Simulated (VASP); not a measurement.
# HfTeSe in VASP: a series of runs

HfTeSe is run at these levels: PBE+D3(BJ); tasks: single point.

All numbers are computed with VASP 6.6.1; they aren't measurements. Logs are shortened: lines on timing, memory, paths and dates and some standing lists are left out, and cuts for length are marked.

### Step 1. The cell of the first run

The cell holds a slab with vacuum, 6 atoms: a = 3.823 Å, b = 3.823 Å, c = 24.227 Å, α = 90.00°, β = 90.00°, γ = 120.00°.

### Step 2. Single point, PBE+D3(BJ)

INCAR

```
ALGO = Normal
DIPOL = 0.5 0.5 0.401
EDIFF = 1E-6
ENCUT = 400
GGA = PE
GGA_COMPAT = F
IDIPOL = 3
ISIF = 2
ISMEAR = 0
IVDW = 12
LASPH = T
LCHARG = F
LDIPOL = T
LREAL = F
LWAVE = F
NBANDS = 31
NELM = 120
NELMDL = -8
PREC = Accurate
SIGMA = 0.1
```

KPOINTS

```
k-points
0
Gamma
  9 9 1
```

POSCAR

```
HfTeSe
1.0
    3.8233942313      0.0000000000      0.0000000000
   -1.9116971156      3.3111565330      0.0000000000
    0.0000000000      0.0000000000     24.2266992656
Hf Se Te
2 2 2
Direct
    0.0000000000      0.0000000000      0.2629295963
   -0.3333333333      0.8333333333      0.5491159049
    0.3333333333      0.6666666667      0.3245737088
    0.0000000000      1.5000000000      0.6107600174
    0.6666666667      0.3333333333      0.1857454848
    0.3333333333      1.1666666667      0.4719317934
```

Potentials or basis: VASP PAW PBE potentials, release 64 (Hf_pv, Se, Te).

The run is started by

```sh
cat potpaw_PBE.64/Hf_pv/POTCAR potpaw_PBE.64/Se/POTCAR potpaw_PBE.64/Te/POTCAR > POTCAR
mpirun -np 1 vasp_std > vasp.out
```

OUTCAR:

```text
EDIFF = 1E-6
   ENCUT = 400
   GGA = PE
   ISIF = 2
   ISMEAR = 0
   IVDW = 12
   LASPH = T
   LREAL = F
   NELM = 120
   NELMDL = -8
   PREC = Accurate
 IVDW          = 12

 ion  position               nearest neighbor table
   1  0.000  0.000  0.263-   3 2.67   3 2.67   3 2.67   5 2.89   5 2.89   5 2.89
   2  0.667  0.833  0.549-   4 2.67   4 2.67   4 2.67   6 2.89   6 2.89   6 2.89
   3  0.333  0.667  0.325-   1 2.67   1 2.67   1 2.67
   4  0.000  0.500  0.611-   2 2.67   2 2.67   2 2.67
   5  0.667  0.333  0.186-   1 2.89   1 2.89   1 2.89
   6  0.333  0.167  0.472-   2 2.89   2 2.89   2 2.89

  LATTYP: Found a hexagonal cell.
 ALAT       =     3.8233942313
 C/A-ratio  =     6.3364376781

  Lattice vectors:

 A1 = (   3.8233942313,   0.0000000000,   0.0000000000)
 A2 = (  -1.9116971156,   3.3111565330,   0.0000000000)
 A3 = (   0.0000000000,   0.0000000000,  24.2266992656)

Analysis of symmetry for initial positions (statically):
=====================================================================
 Subroutine PRICEL returns:
 Original cell was already a primitive cell.

 Routine SETGRP: Setting up the symmetry group for a
 hexagonal supercell.

 Subroutine GETGRP returns: Found  2 space group operations
 (whereof  2 operations were pure point group operations)
 out of a pool of 24 trial point group operations.

The static configuration has the point symmetry C_1h.

Analysis of symmetry for dynamics (positions and initial velocities):
=====================================================================
 Subroutine PRICEL returns:
 Original cell was already a primitive cell.

 Routine SETGRP: Setting up the symmetry group for a
 hexagonal supercell.

 Subroutine GETGRP returns: Found  2 space group operations
 (whereof  2 operations were pure point group operations)
 out of a pool of 24 trial point group operations.

The dynamic configuration has the point symmetry C_1h.

 Subroutine INISYM returns: Found  2 space group operations
 (whereof  2 operations are pure point group operations),
 and found     1 'primitive' translations

----------------------------------------------------------------------------------------

                                     Primitive cell

  volume of cell :     306.7065

  direct lattice vectors                    reciprocal lattice vectors
     3.823394231  0.000000000  0.000000000     0.261547709  0.151004640  0.000000000
    -1.911697116  3.311156533  0.000000000     0.000000000  0.302009280  0.000000000
     0.000000000  0.000000000 24.226699266     0.000000000  0.000000000  0.041276774
[... 104 lines left out ...]
   EMIN   =  10.00;   EMAX   =-10.00  energy-range for DOS
   EFERMI =   0.00;   METHOD = LEGACY
   ISMEAR =     0;   SIGMA  =   0.10  broadening in eV -4-tet -1-fermi 0-gaus
   EFERMI_NEDOS =   21; number of points for ismear=-14 and -15
   IALGO  =     38    algorithm
   IMIX   =      4    mixing-type and parameters
     AMIX     =   0.40;   BMIX     =  1.00
     AMIX_MAG =   1.60;   BMIX_MAG =  1.00
  volume/ion in A,a.u.               =      51.12       344.96
  Fermi-wavevector in a.u.,A,eV,Ry     =   0.857008  1.619510  9.992964  0.734462
  Thomas-Fermi vector in A             =   1.973996
   LORBIT       =      0    0 simple, 1 ext, 2 COOP (PROOUT), +10 PAW based schemes
   GGA     = PE    functional components
   LHFCALC =     F    Hartree Fock is set to
   AEXX    =    0.0000 exact exchange contribution
   IVDW    =    12    specifies the selected vdW correction
   LEPSILON=     F    determine dielectric tensor
   LRPA    =     F    only Hartree local field effects (RPA)
 non-spin polarized calculation
 Gauss-broadening in eV      SIGMA  =   0.10
  energy-cutoff  :      400.00
  volume of cell :      306.71
 maximum number of plane-waves:      5591
 NGX is ok and might be reduce to    28
   NGX = 13   NGY = 13   NGZ = 79

 dipolmoment           0.000000      0.000000     -0.011376 electrons x Angstroem

 number of electron      44.0000002 magnetization

 dipolmoment           0.000000      0.000000      0.003543 electrons x Angstroem

 Free energy of the ion-electron system (eV)
  ---------------------------------------------------
  ext. energy  EPLUGINS =         0.00000000
  ---------------------------------------------------
  free energy    TOTEN  =       -39.60876731 eV

  energy without entropy =      -39.60205550  energy(sigma->0) =      -39.60541141

 E-fermi :   0.3370     XC(G=0):  -5.6461

 val. band max:        0.3206580292   @ k =   0.0000   0.4444   0.0000
 cond. band min:       0.3554473178   @ k =   0.4444   0.0000   0.0000
 fundamental gap:      0.0347892886
 Fermi energy:         0.3369731307

 k-point     1 :       0.0000    0.0000    0.0000
  band No.  band energies     occupation
      1     -31.3079      2.00000
      2     -31.2982      2.00000
      3     -31.2853      2.00000
      4     -31.2848      2.00000
      5     -31.2791      2.00000
      6     -31.2783      2.00000
[... 805 lines left out ...]
     30       4.0709      0.00000
     31       4.7773      0.00000

 [... further k-points ...]

------------------------ aborting loop because EDIFF is reached ----------------------------------------

 vacuum level on the upper side and lower side of the slab       (xc-potential included)        -0.237        -0.278

 Edisp (eV)   -1.95615

 E8    (eV) :    -0.9454

  FORCE on cell =-STRESS in cart. coord.  units (eV):
  Direction    XX          YY          ZZ          XY          YZ          ZX
  --------------------------------------------------------------------------------------
  -------------------------------------------------------------------------------------
  Total      -0.66706    -0.62174    -0.78533    -0.03925     0.01833     0.03175
  in kB      -3.48459    -3.24785    -4.10244    -0.20502     0.09575     0.16584
  external pressure =       -3.61 kB  Pullay stress =        0.00 kB

 VOLUME and BASIS-vectors are now :
 -----------------------------------------------------------------------------
  energy-cutoff  :      400.00
  volume of cell :      306.71
      direct lattice vectors                 reciprocal lattice vectors
     3.823394231  0.000000000  0.000000000     0.261547709  0.151004640  0.000000000
    -1.911697116  3.311156533  0.000000000     0.000000000  0.302009280  0.000000000
     0.000000000  0.000000000 24.226699266     0.000000000  0.000000000  0.041276774

 POSITION                                       TOTAL-FORCE (eV/Angst)
 -----------------------------------------------------------------------------------
      0.00000      0.00000      6.36992        -0.006677     -0.003855      0.059550
      0.95585      2.75930     13.30327         0.008096      0.004674     -0.020776
     -0.00000      2.20744      7.86335        -0.004336     -0.002503      0.033314
     -0.95585      1.65558     14.79670        -0.002982     -0.001722     -0.034277
      1.91170      1.10372      4.50000         0.003262      0.001883      0.020022
      0.95585      0.55186     11.43335         0.002637      0.001522     -0.057833
 -----------------------------------------------------------------------------------
    total drift:                               -0.000080     -0.000046     -0.000115

  FREE ENERGIE OF THE ION-ELECTRON SYSTEM (eV)
  ---------------------------------------------------
  free  energy   TOTEN  =       -41.5649203117 eV

  energy  without entropy=      -41.5582084946  energy(sigma->0) =      -41.56156440

 vacuum level on the upper side and lower side of the slab         4.916         4.874
```

OSZICAR:

```text
N       E                     dE             d eps       ncg     rms          rms(c)
DAV:   1     0.206527237474E+03    0.20653E+03   -0.17225E+04  1846   0.923E+02
DAV:   2    -0.222549229339E+02   -0.22878E+03   -0.22181E+03  1982   0.210E+02
DAV:   3    -0.412652528273E+02   -0.19010E+02   -0.18721E+02  1932   0.547E+01
[... 23 lines left out ...]
DAV:  27    -0.396087434765E+02   -0.32021E-04   -0.20034E-06  1453   0.532E-03    0.371E-03
DAV:  28    -0.396087561960E+02   -0.12719E-04   -0.10687E-06  1348   0.386E-03    0.186E-03
DAV:  29    -0.396087624097E+02   -0.62137E-05   -0.10239E-06  1300   0.378E-03    0.238E-03
DAV:  30    -0.396087667941E+02   -0.43844E-05   -0.24199E-07  1295   0.153E-03    0.185E-03
DAV:  31    -0.396087673144E+02   -0.52031E-06   -0.33127E-08  1279   0.761E-04
   1 F= -.41564920E+02 E0= -.41561564E+02  d E =-.671182E-02
```

stdout:

```text
POSCAR found type information on POSCAR HfSeTe
 POSCAR found :  3 types and       6 ions
 scaLAPACK will be used
 LDA part: xc-table for (Slater+PW92), standard interpolation
 POSCAR, INCAR and KPOINTS ok, starting setup
 FFT: planning ... GRIDC
 FFT: planning ... GRID_SOFT
 FFT: planning ... GRID
 WAVECAR not read
 entering main loop
```

Run time: 3.5 min. Hardware: 1 thread of Intel Xeon 6975P-C (Granite Rapids), shared host; peak memory 0.45 GiB.

What came out:

```yaml
Free_energy: -41.5649 eV
Largest_force: 0.060 eV/Å
Band_gap_on_the_k_mesh: zero (band 22 reaches 0.62 eV, above the bottom of band 23 at 0.32 eV)
Dispersion_energy_per_atom: -0.326 eV
```

Forces in eV/Å, atoms in the order of the input:
```
Hf  -0.007 -0.004  0.060
Hf   0.008  0.005 -0.021
Se  -0.004 -0.003  0.033
Se  -0.003 -0.002 -0.034
Te   0.003  0.002  0.020
Te   0.003  0.002 -0.058
```

Caveat: spin-orbit coupling is left out, which moves the levels of the heavy elements.

### Step 3. Single point, PBE+D3(BJ)

INCAR

```
PREC = Accurate ; ENCUT = 400
EDIFF = 1E-6 ; ISMEAR = 0
SIGMA = 0.1 ; LREAL = False
LASPH = True ; NELM = 120
ALGO = Normal ; ISIF = 2
LWAVE = False ; LCHARG = True
LDIPOL = True ; IDIPOL = 3
DIPOL = 0.5 0.5 0.401 ; GGA = PE
IVDW = 12 ; LELF = True
LVHAR = True ; LVACPOTAV = True
NBANDS = 31 ; GGA_COMPAT = False
NELMDL = -8
```

KPOINTS

```
regular mesh
0
Gamma
  9 9 1
```

POSCAR

```
HfTeSe
1.0
    3.8233942313      0.0000000000      0.0000000000
   -1.9116971156      3.3111565330      0.0000000000
    0.0000000000      0.0000000000     24.2266992656
Hf Se Te
2 2 2
Direct
    0.0000000000      0.0000000000      0.2629295963
   -0.1666666667      0.6666666667      0.5491159049
    0.3333333333      0.6666666667      0.3245737088
    0.1666666667      1.3333333333      0.6107600174
    0.6666666667      0.3333333333      0.1857454848
    0.5000000000      1.0000000000      0.4719317934
```

Potentials or basis: VASP PAW PBE potentials, release 64 (Hf_pv, Se, Te).

The run is started by

```sh
cat potpaw_PBE.64/Hf_pv/POTCAR potpaw_PBE.64/Se/POTCAR potpaw_PBE.64/Te/POTCAR > POTCAR
mpirun -np 1 vasp_std > vasp.out
```

Wall time 3.2 min (1 thread of Intel Xeon 6975P-C (Granite Rapids), shared host); peak memory 0.45 GiB.

The run converged. Its results:

* Free energy: -41.5473 eV
* Largest force: 0.054 eV/Å
* Band gap on the k mesh: zero (band 22 reaches 0.59 eV, above the bottom of band 23 at 0.31 eV)
* Dispersion energy per atom: -0.326 eV

Forces in eV/Å, atoms in the order of the input:
```
Hf   0.000 -0.005  0.054
Hf   0.000  0.006 -0.024
Se   0.000 -0.040 -0.016
Se   0.000  0.010 -0.032
Te   0.000 -0.004  0.021
Te   0.000  0.033 -0.003
```

Levels at points of the mesh, in eV from the Fermi level:
```
           k point  band 20  band 21  band 22  band 23  band 24  band 25
(0.00, 0.00, 0.00)     0.22     0.25     0.26     0.95     0.95     0.96
```

Caveat: spin-orbit coupling is left out, which moves the levels of the heavy elements.

### Step 4. Single point, PBE+D3(BJ)

INCAR

```
PREC = Accurate
ENCUT = 400
EDIFF = 1E-6
ISMEAR = 0
SIGMA = 0.1
LREAL = False
LASPH = True
NELM = 120
ALGO = Normal
ISIF = 2
LWAVE = False
LCHARG = False
LDIPOL = True
IDIPOL = 3
DIPOL = 0.5 0.5 0.401
GGA = PE
IVDW = 12
NBANDS = 31
GGA_COMPAT = False
NELMDL = -8
```

KPOINTS

```
Automatic mesh
0
Gamma
  9 9 1
```

POSCAR

```
HfTeSe
1.0
    3.8233942313      0.0000000000      0.0000000000
   -1.9116971156      3.3111565330      0.0000000000
    0.0000000000      0.0000000000     24.2266992656
Hf Se Te
2 2 2
Direct
    0.0000000000      0.0000000000      0.2629295963
    0.0000000000      0.5000000000      0.5491159049
    0.3333333333      0.6666666667      0.3245737088
    0.3333333333      1.1666666667      0.6107600174
    0.6666666667      0.3333333333      0.1857454848
    0.6666666667      0.8333333333      0.4719317934
```

Potentials or basis: VASP PAW PBE potentials, release 64 (Hf_pv, Se, Te).

The run is started by

```sh
cat potpaw_PBE.64/Hf_pv/POTCAR potpaw_PBE.64/Se/POTCAR potpaw_PBE.64/Te/POTCAR > POTCAR
mpirun -np 1 vasp_std > vasp.out
```

OUTCAR:

```text
PREC = Accurate
   ENCUT = 400
   EDIFF = 1E-6
   ISMEAR = 0
   LREAL = False
   LASPH = True
   NELM = 120
   ISIF = 2
   GGA = PE
   IVDW = 12
   NELMDL = -8
 IVDW          = 12

 ion  position               nearest neighbor table
   1  0.000  0.000  0.263-   3 2.67   3 2.67   3 2.67   5 2.89   5 2.89   5 2.89
   2  0.000  0.500  0.549-   4 2.67   4 2.67   4 2.67   6 2.89   6 2.89   6 2.89
   3  0.333  0.667  0.325-   1 2.67   1 2.67   1 2.67
   4  0.333  0.167  0.611-   2 2.67   2 2.67   2 2.67
   5  0.667  0.333  0.186-   1 2.89   1 2.89   1 2.89
   6  0.667  0.833  0.472-   2 2.89   2 2.89   2 2.89

  LATTYP: Found a hexagonal cell.
 ALAT       =     3.8233942313
 C/A-ratio  =     6.3364376781
[... 1030 lines left out ...]
  Total      -0.63479    -0.66226    -0.52730     0.02380     0.10230     0.17719
  in kB      -3.31600    -3.45953    -2.75453     0.12430     0.53441     0.92563
  external pressure =       -3.18 kB  Pullay stress =        0.00 kB

 VOLUME and BASIS-vectors are now :
 -----------------------------------------------------------------------------
  energy-cutoff  :      400.00
  volume of cell :      306.71
      direct lattice vectors                 reciprocal lattice vectors
     3.823394231  0.000000000  0.000000000     0.261547709  0.151004640  0.000000000
    -1.911697116  3.311156533  0.000000000     0.000000000  0.302009280  0.000000000
     0.000000000  0.000000000 24.226699266     0.000000000  0.000000000  0.041276774

 POSITION                                       TOTAL-FORCE (eV/Angst)
 -----------------------------------------------------------------------------------
      0.00000      0.00000      6.36992         0.001704      0.000984      0.050309
     -0.95585      1.65558     13.30327        -0.004246     -0.002451     -0.017444
     -0.00000      2.20744      7.86335        -0.029194     -0.016855     -0.025623
      0.95585      0.55186     14.79670         0.012476      0.007203     -0.033585
      1.91170      1.10372      4.50000        -0.006893     -0.003980      0.021005
      0.95585      2.75930     11.43335         0.026153      0.015099      0.005338
 -----------------------------------------------------------------------------------
    total drift:                                0.000000     -0.000000      0.000127

  FREE ENERGIE OF THE ION-ELECTRON SYSTEM (eV)
  ---------------------------------------------------
  free  energy   TOTEN  =       -41.5427371109 eV

  energy  without entropy=      -41.5363331667  energy(sigma->0) =      -41.53953514

 vacuum level on the upper side and lower side of the slab         4.827         4.790
```

stdout:

```text
POSCAR found type information on POSCAR HfSeTe
 POSCAR found :  3 types and       6 ions
 scaLAPACK will be used
 LDA part: xc-table for (Slater+PW92), standard interpolation
 POSCAR, INCAR and KPOINTS ok, starting setup
 FFT: planning ... GRIDC
 FFT: planning ... GRID_SOFT
 FFT: planning ... GRID
 WAVECAR not read
 entering main loop
```

Run time: 4 min. Hardware: 1 thread of Intel Xeon 6975P-C (Granite Rapids), shared host; peak memory 0.44 GiB.

Results:

```
Free energy                : -41.5427 eV
Largest force              : 0.050 eV/Å
Band gap on the k mesh     : zero (band 22 reaches 0.60 eV, above the bottom of band 23 at 0.29 eV)
Dispersion energy per atom : -0.326 eV
```

Forces on the atoms (eV/Å):
```
Hf   0.002  0.001  0.050
Hf  -0.004 -0.002 -0.017
Se  -0.029 -0.017 -0.026
Se   0.012  0.007 -0.034
Te  -0.007 -0.004  0.021
Te   0.026  0.015  0.005
```

Levels at points of the mesh, in eV from the Fermi level:
| k point | band 18 | band 19 | band 20 | band 21 | band 22 | band 23 | band 24 | band 25 | band 26 | band 27 |
| --- | --- | --- | --- | --- | --- | --- | --- | --- | --- | --- |
| (0.00, 0.00, 0.00) | -1.33 | 0.21 | 0.22 | 0.25 | 0.26 | 0.95 | 0.95 | 0.96 | 0.96 | 1.17 |

Caveat: spin-orbit coupling is left out, which moves the levels of the heavy elements.
